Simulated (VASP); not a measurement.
# ZnGa32P32 (a cell with a defect) in VASP: single point with PBEsol

Aim: the single point of ZnGa32P32 (a cell with a defect) with PBEsol.

All numbers are computed with VASP 6.6.1; they aren't measurements. Logs are shortened: lines on timing, memory, paths and dates and some standing lists are left out, and cuts for length are marked.

## 1. The cell of the first run

The cell holds a defect, 65 atoms: a = 10.877 Å, b = 10.877 Å, c = 10.877 Å, α = 90.00°, β = 90.00°, γ = 90.00°.

## 2. Single point, PBEsol

INCAR reads:

```
PREC     = Accurate       # precision mode
ENCUT    = 400            # plane-wave cutoff, eV
EDIFF    = 1E-6           # SCF threshold, eV
ISMEAR   = -1             # smearing method
SIGMA    = 0.05           # smearing width, eV
LREAL    = Auto         
LASPH    = True           # aspherical terms in the spheres
NELM     = 120            # most SCF steps
ALGO     = Normal         # electronic algorithm
ISIF     = 2              # what is computed and relaxed
LWAVE    = False          # write WAVECAR
LCHARG   = False          # write CHGCAR
GGA      = PS             # functional
NBANDS   = 332            # bands
NELECT   = 586.0        
ISYM     = 0            
GGA_COMPAT= False
```

KPOINTS reads:

```
Automatic mesh
0
Gamma
  1 1 1
  0.25 0.25 0.25
```

POSCAR reads:

```
ZnGa32P32
1.0
   10.8769760000      0.0000000000      0.0000000000
    0.0000000000     10.8769760000      0.0000000000
    0.0000000000      0.0000000000     10.8769760000
Ga P Zn
32 32 1
Direct
    0.9990390000      0.9994590000      0.9993170000
    0.9979450000      0.9983440000      0.4980100000
    0.9979770000      0.4981130000      0.9982620000
    0.0001140000      0.5016780000      0.5013870000
    0.4977960000      0.9983680000      0.9983190000
    0.5012230000      0.0004380000      0.5013680000
    0.5012400000      0.5015610000      0.0001810000
    0.5117020000      0.5119890000      0.5117230000
    0.2477170000      0.2481420000      0.9993490000
    0.2405440000      0.2407520000      0.5090600000
    0.2507210000      0.7517290000      0.9981860000
    0.2483400000      0.7502950000      0.5018770000
    0.7512760000      0.2510820000      0.9982340000
    0.7498690000      0.2487410000      0.5018490000
    0.7502350000      0.7505530000      0.0000750000
    0.7527820000      0.7532450000      0.4988380000
    0.2477770000      0.9996470000      0.2480250000
    0.2507550000      0.9981120000      0.7516750000
    0.2407020000      0.5088550000      0.2406590000
    0.2483840000      0.5021090000      0.7501560000
    0.7513050000      0.9982310000      0.2510090000
    0.7502040000      0.0002020000      0.7505820000
    0.7499580000      0.5020660000      0.2486580000
    0.7528710000      0.4987570000      0.7530710000
    0.9992700000      0.2481020000      0.2480170000
    0.9976890000      0.2512020000      0.7516250000
    0.9977160000      0.7518040000      0.2510880000
    0.9998320000      0.7506400000      0.7505470000
    0.5081890000      0.2413770000      0.2409580000
    0.5017460000      0.2486130000      0.7502250000
    0.5017590000      0.7503320000      0.2485670000
    0.4983330000      0.7532240000      0.7530800000
    0.1237070000      0.1240500000      0.1239010000
    0.1188910000      0.1193120000      0.6299810000
    0.1189600000      0.6299430000      0.1193790000
    0.1241000000      0.6257210000      0.6255860000
    0.6293020000      0.1196000000      0.1195640000
    0.6253540000      0.1244490000      0.6255220000
    0.6253190000      0.6256530000      0.1243490000
    0.6327020000      0.6330940000      0.6331060000
    0.3741620000      0.3746930000      0.1250050000
    0.3753100000      0.3755740000      0.6244960000
    0.3745280000      0.8746590000      0.1256400000
    0.3748490000      0.8752100000      0.6242630000
    0.8742890000      0.3749060000      0.1256660000
    0.8747890000      0.3753130000      0.6242140000
    0.8746540000      0.8750940000      0.1246700000
    0.8754090000      0.8758380000      0.6259250000
    0.3741330000      0.1253840000      0.3745890000
    0.3744910000      0.1256790000      0.8745230000
    0.3753260000      0.6244870000      0.3753970000
    0.3748700000      0.6245190000      0.8750820000
    0.8742540000      0.1256890000      0.3747870000
    0.8746090000      0.1248690000      0.8750290000
    0.8747380000      0.6245120000      0.3752190000
    0.8754530000      0.6259660000      0.8756940000
    0.1250490000      0.3744980000      0.3744850000
    0.1253290000      0.3749360000      0.8744350000
    0.1253590000      0.8746480000      0.3747570000
    0.1244190000      0.8750570000      0.8750580000
    0.6240570000      0.3757420000      0.3755110000
    0.6241680000      0.3752300000      0.8750400000
    0.6241450000      0.8751830000      0.3751730000
    0.6255520000      0.8757750000      0.8757330000
    0.3766080000      0.3778450000      0.3782660000
```

Potentials or basis: VASP PAW PBE potentials, release 64 (Ga_d, P, Zn).

Command:

```bash
$ cat potpaw_PBE.64/Ga_d/POTCAR potpaw_PBE.64/P/POTCAR potpaw_PBE.64/Zn/POTCAR > POTCAR
$ mpirun -np 1 vasp_std > vasp.out
```

OUTCAR:

```text
PREC = Accurate
   ENCUT = 400
   EDIFF = 1E-6
   ISMEAR = -1
   LREAL = Auto
   LASPH = True
   NELM = 120
   ISIF = 2
   GGA = PS
   NELECT = 586.0
   ISYM = 0

 ion  position               nearest neighbor table
   1  0.999  0.999  0.999-  33 2.35  60 2.35  47 2.35  54 2.35
   2  0.998  0.998  0.498-  48 2.34  34 2.35  53 2.35  59 2.35
   3  0.998  0.498  0.998-  56 2.34  35 2.35  45 2.35  58 2.35
   4  0.000  0.502  0.501-  36 2.34  55 2.35  46 2.35  57 2.38
   5  0.498  0.998  0.998-  64 2.34  37 2.35  43 2.35  50 2.35
   6  0.501  0.000  0.501-  38 2.34  63 2.35  44 2.35  49 2.38
   7  0.501  0.502  0.000-  39 2.34  62 2.35  52 2.35  41 2.38
   8  0.512  0.512  0.512-  40 2.28  61 2.43  51 2.43  42 2.43  65 2.53
   9  0.248  0.248  0.999-  33 2.34  50 2.35  58 2.35  41 2.38
  10  0.241  0.241  0.509-  34 2.29  49 2.41  57 2.42  42 2.42  65 2.54
  11  0.251  0.752  0.998-  60 2.34  43 2.35  52 2.35  35 2.36
  12  0.248  0.750  0.502-  36 2.34  44 2.35  59 2.35  51 2.38
  13  0.751  0.251  0.998-  54 2.34  45 2.35  62 2.35  37 2.36
  14  0.750  0.249  0.502-  38 2.34  46 2.35  53 2.35  61 2.38
  15  0.750  0.751  0.000-  47 2.35  39 2.35  56 2.35  64 2.35
  16  0.753  0.753  0.499-  48 2.34  63 2.35  55 2.35  40 2.36
  17  0.248  1.000  0.248-  33 2.34  43 2.35  59 2.35  49 2.38
[... 32 lines left out ...]
  50  0.374  0.126  0.875-   9 2.35  18 2.35   5 2.35  30 2.35
  51  0.375  0.624  0.375-  31 2.38  12 2.38  19 2.42   8 2.43  65 2.68
  52  0.375  0.625  0.875-  20 2.35  32 2.35   7 2.35  11 2.35
  53  0.874  0.126  0.375-  21 2.35  25 2.35   2 2.35  14 2.35
  54  0.875  0.125  0.875-  13 2.34  26 2.34  22 2.35   1 2.35
  55  0.875  0.625  0.375-  23 2.35   4 2.35  16 2.35  27 2.35
  56  0.875  0.626  0.876-  24 2.34   3 2.34  15 2.35  28 2.35
  57  0.125  0.374  0.374-  25 2.38   4 2.38  19 2.42  10 2.42  65 2.74
  58  0.125  0.375  0.874-   9 2.35  26 2.35   3 2.35  20 2.35
  59  0.125  0.875  0.375-  17 2.35  27 2.35   2 2.35  12 2.35
  60  0.124  0.875  0.875-  11 2.34  18 2.34  28 2.35   1 2.35
  61  0.624  0.376  0.376-  23 2.38  14 2.38  29 2.42   8 2.43  65 2.69
  62  0.624  0.375  0.875-  30 2.35  24 2.35   7 2.35  13 2.35
  63  0.624  0.875  0.375-  31 2.35  16 2.35   6 2.35  21 2.35
  64  0.626  0.876  0.876-  32 2.34   5 2.34  22 2.35  15 2.35
  65  0.377  0.378  0.378-   8 2.53  10 2.54  19 2.54  29 2.55  42 2.68  51 2.68  61 2.69  57 2.74
                            49 2.75  41 2.76

IMPORTANT INFORMATION: All symmetrisations will be switched off!
NOSYMM: (Re-)initialisation of all symmetry stuff for point group C_1.

----------------------------------------------------------------------------------------

                                     Primitive cell

  volume of cell :    1286.8399

[... 201 lines left out ...]
   POTIM  = 0.5000    time-step for ionic-motion
   TEBEG  =    0.0;   TEEND  =   0.0 temperature during run
   PSTRESS=    0.0 pullay stress
   NELECT =     586.0000    total number of electrons
   NUPDOWN=      -1.0000    fix difference up-down
   EMIN   =  10.00;   EMAX   =-10.00  energy-range for DOS
   EFERMI =   0.00;   METHOD = LEGACY
   ISMEAR =    -1;   SIGMA  =   0.05  broadening in eV -4-tet -1-fermi 0-gaus
   EFERMI_NEDOS =   21; number of points for ismear=-14 and -15
   IALGO  =     38    algorithm
   IMIX   =      4    mixing-type and parameters
     AMIX     =   0.40;   BMIX     =  1.00
     AMIX_MAG =   1.60;   BMIX_MAG =  1.00
  volume/ion in A,a.u.               =      19.80       133.60
  Fermi-wavevector in a.u.,A,eV,Ry     =   1.259503  2.380116 21.583572  1.586348
  Thomas-Fermi vector in A             =   2.393059
   LORBIT       =      0    0 simple, 1 ext, 2 COOP (PROOUT), +10 PAW based schemes
   GGA     = PS    functional components
   LHFCALC =     F    Hartree Fock is set to
   AEXX    =    0.0000 exact exchange contribution
   IVDW    =     0    specifies the selected vdW correction
   LEPSILON=     F    determine dielectric tensor
   LRPA    =     F    only Hartree local field effects (RPA)
 non-spin polarized calculation
  energy-cutoff  :      400.00
  volume of cell :     1286.84
 maximum number of plane-waves:     23336
 NGX is ok and might be reduce to    70
   NGX = 35   NGY = 35   NGZ = 35

 number of electron     585.9999961 magnetization

 Free energy of the ion-electron system (eV)
  ---------------------------------------------------
  ext. energy  EPLUGINS =         0.00000000
  ---------------------------------------------------
  free energy    TOTEN  =      -327.25550129 eV

  energy without entropy =     -327.25540080  energy(sigma->0) =     -327.25545105

 E-fermi :   4.9916     XC(G=0): -10.0974

 val. band max:        4.4585534053   @ k =  -0.2500   0.2500   0.2500
 cond. band min:       5.4894080142   @ k =  -0.2500   0.2500   0.2500
 fundamental gap:      1.0308546089
 Fermi energy:         4.9916329950

 k-point     1 :       0.2500    0.2500    0.2500
  band No.  band energies     occupation
      1     -10.2926      2.00000
      2     -10.2759      2.00000
      3     -10.2684      2.00000
      4     -10.2644      2.00000
      5     -10.2494      2.00000
      6     -10.2492      2.00000
[... 1221 lines left out ...]
    304       7.1434      0.00000
    305       7.1649      0.00000
 [bands above 305 left out]

------------------------ aborting loop because EDIFF is reached ----------------------------------------

  FORCE on cell =-STRESS in cart. coord.  units (eV):
  Direction    XX          YY          ZZ          XY          YZ          ZX
  --------------------------------------------------------------------------------------
  -------------------------------------------------------------------------------------
  Total      -15.7728365    -15.7697870    -15.7553929      0.3752908      0.3115621      0.3477007
  in kB      -19.6379375    -19.6341408    -19.6162194      0.4672551      0.3879097      0.4329041
  external PRESSURE =     -19.6294326 kB  Pullay stress =       0.0000000 kB

 VOLUME and BASIS-vectors are now :
 -----------------------------------------------------------------------------
  energy-cutoff  :      400.00
  volume of cell :     1286.84
      direct lattice vectors                 reciprocal lattice vectors
    10.876976000  0.000000000  0.000000000     0.091937318  0.000000000  0.000000000
     0.000000000 10.876976000  0.000000000     0.000000000  0.091937318  0.000000000
     0.000000000  0.000000000 10.876976000     0.000000000  0.000000000  0.091937318

 POSITION                                       TOTAL-FORCE (eV/Angst)
 -----------------------------------------------------------------------------------
     10.86652     10.87109     10.86955        -0.007270     -0.002792     -0.003265
     10.85462     10.85896      5.41684        -0.020808     -0.025154      0.001882
     10.85497      5.41796     10.85807        -0.020193      0.002041     -0.023400
      0.00124      5.45674      5.45357        -0.023445     -0.014097     -0.005309
      5.41452     10.85922     10.85869        -0.000914     -0.017112     -0.022296
      5.45179      0.00476      5.45337        -0.008063     -0.023673     -0.001457
[... 57 lines left out ...]
      6.80411      9.52578      9.52533        -0.008921      0.009891      0.006833
      4.09636      4.10981      4.11439         0.007941     -0.000310     -0.006730
 -----------------------------------------------------------------------------------
    total drift:                               -0.010366      0.000347     -0.000019

  FREE ENERGIE OF THE ION-ELECTRON SYSTEM (eV)
  ---------------------------------------------------
  free  energy   TOTEN  =      -327.2555012930 eV

  energy  without entropy=     -327.2554008035  energy(sigma->0) =     -327.25545105
```

It took 71 min on 1 thread of Intel Xeon 8259CL, shared host; peak memory 1.2 GiB.

What came out:

```
Free energy   : -327.2555 eV
Largest force : 0.073 eV/Å
```

Forces in eV/Å, atoms in the order of the input:
```
Ga  -0.007 -0.003 -0.003
Ga  -0.021 -0.025  0.002
Ga  -0.020  0.002 -0.023
Ga  -0.023 -0.014 -0.005
Ga  -0.001 -0.017 -0.022
Ga  -0.008 -0.024 -0.001
Ga  -0.006 -0.004 -0.022
Ga  -0.023 -0.022 -0.018
Ga  -0.011 -0.010 -0.005
Ga  -0.036 -0.033 -0.003
Ga   0.002 -0.012 -0.002
Ga  -0.022 -0.013 -0.014
Ga  -0.010  0.004  0.000
Ga  -0.007 -0.022 -0.012
Ga  -0.009 -0.005 -0.022
Ga  -0.011 -0.016  0.008
Ga  -0.012 -0.009 -0.011
Ga   0.000 -0.001 -0.012
Ga  -0.031 -0.003 -0.030
Ga  -0.026 -0.014 -0.008
Ga  -0.009  0.000 -0.001
Ga  -0.009 -0.022 -0.009
Ga  -0.011 -0.012 -0.027
Ga  -0.010  0.012 -0.012
Ga  -0.011 -0.016 -0.013
Ga  -0.002  0.001 -0.010
Ga   0.001 -0.013 -0.001
Ga  -0.024 -0.008 -0.009
Ga  -0.005 -0.031 -0.024
Ga  -0.010 -0.025 -0.009
Ga  -0.012 -0.008 -0.026
Ga   0.011 -0.008 -0.013
P    0.015  0.017  0.015
P    0.024  0.024  0.053
P    0.023  0.053  0.024
P    0.019  0.008  0.003
P    0.055  0.021  0.021
P    0.004  0.015  0.008
P    0.007  0.003  0.014
P   -0.043 -0.039 -0.044
P    0.028  0.028  0.020
P    0.020  0.026 -0.005
P    0.009  0.007  0.016
P    0.012  0.014  0.007
P    0.007  0.007  0.014
P    0.017  0.007  0.006
P    0.006  0.012 -0.001
P    0.011  0.007 -0.009
P    0.032  0.020  0.027
P    0.015  0.012  0.008
P    0.014  0.003  0.030
P    0.005  0.004  0.016
P    0.010  0.019  0.006
P    0.011 -0.003  0.010
P    0.016  0.008  0.008
P    0.006 -0.013  0.006
P    0.020  0.038  0.036
P    0.012  0.009  0.010
P    0.012  0.011  0.010
P    0.000  0.009  0.006
P    0.004  0.015  0.022
P    0.003  0.006  0.016
P    0.002  0.012  0.007
P   -0.009  0.010  0.007
Zn   0.008  0.000 -0.007
```

Caveat: the cell carries a net charge on a neutralising background, which shifts energy and pressure; the cell is charged against a uniform background, so pressure and absolute levels hang on convention; the PAW data sets were made with another functional, which shifts forces and pressure a little.
